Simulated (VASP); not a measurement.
Here is a VASP 6.6.1 calculation.

The input INCAR:

```
SYSTEM = ZrS2
  PREC = Accurate
  ENCUT = 500
  EDIFF = 1E-6
  ISMEAR = 0
  SIGMA = 0.02
  LREAL = .False.
  LASPH = .True.
  NELM = 120
  ALGO = Normal
  ISIF = 2
  LWAVE = .False.
  LCHARG = .True.
  GGA = PE
  LELF = .True.
  LVHAR = .True.
  NBANDS = 19
  GGA_COMPAT = .False.
```

Contents of KPOINTS:

```
Automatic mesh
0
Gamma
  12 12 4
  0 0 0
```

The input POSCAR:

```
ZrS2
1.0
    3.5757748403      0.0000000000      0.0000000000
   -1.7878874202      3.0967118499      0.0000000000
    0.0000000000      0.0000000000      9.6393850577
Zr S
1 2
Direct
    0.0000000000      0.0000000000      0.0000000000
    0.3333333333      0.6666666667      0.1630342056
    0.3333333333      0.6666666667      0.8369657944
```

Potentials or basis: VASP PAW PBE potentials, release 64 (Zr_sv, S).

Command:

```console
$ cat potpaw_PBE.64/Zr_sv/POTCAR potpaw_PBE.64/S/POTCAR > POTCAR
$ mpirun -np 1 vasp_std > vasp.out
```

(1) Predict the pressure.

(2) Predict the band gap on the k mesh.

Answers

(1) 0.0 GPa.

(2) 1.01 eV, indirect (least direct gap 1.22 eV).

Timing: the PBE single point behind this (3 atoms in its input) took 1.8 min (wall time) on one MPI rank of AMD EPYC 7R43 (Zen 3). The host was shared with other jobs, which can slow a run.
